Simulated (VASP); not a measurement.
Set up this calculation in VASP 6.6.1, as the native input.

```yaml
Task: single point
Functional: LDA
Potentials_or_basis: VASP PAW LDA potentials, release 64 (Zn)
Cutoff: 520 eV
k_mesh: 16 × 16 × 4
Occupations: fermi-dirac, width 0.1 eV
Spin: no spin polarisation
Dipole_correction: no
Further_INCAR_settings: ALGO = Normal; EDIFF = 1e-06; NBANDS = 32
```

The structure of Zn lies in POSCAR:

```
Zn
1.0
    2.6007284374      0.0000000000      0.0000000000
   -1.3003642187      2.2522968951      0.0000000000
    0.0000000000      0.0000000000      9.6624929790
Zn
4
Direct
    0.0000000000      1.0000000000      0.0000000000
    0.0000000000      0.0000000000      0.5000000000
    0.3333333333      0.6666666667      0.2500000000
    0.6666666667      0.3333333333      0.7500000000
```

One way to write it, as run:

INCAR

```
ALGO = Normal
EDIFF = 1E-6
ENCUT = 520
ISIF = 2
ISMEAR = -1
LASPH = True
LCHARG = False
LREAL = False
LWAVE = False
NBANDS = 32
NELM = 60
PREC = Accurate
SIGMA = 0.1
```

KPOINTS

```
k-points
0
Gamma
  16 16 4
```

Potentials or basis: VASP PAW LDA potentials, release 64 (Zn).

The run is started by

```sh
$ cat potpaw_LDA.64/Zn/POTCAR > POTCAR
$ mpirun -np 1 vasp_std > vasp.out
```

It gave:

| Item | Value |
| --- | --- |
| Pressure | -3.1 GPa |
| Band gap on the k mesh | zero (bands 24 and 25 overlap by 4.38 eV) |

Caveat: the cell stands under tension.

Run time: 2.1 min on 1 thread of Intel(R) Xeon(R) Platinum 8259CL CPU @ 2.50GHz (Skylake/Cascade Lake), on a shared host, peak memory 0.23 GiB.
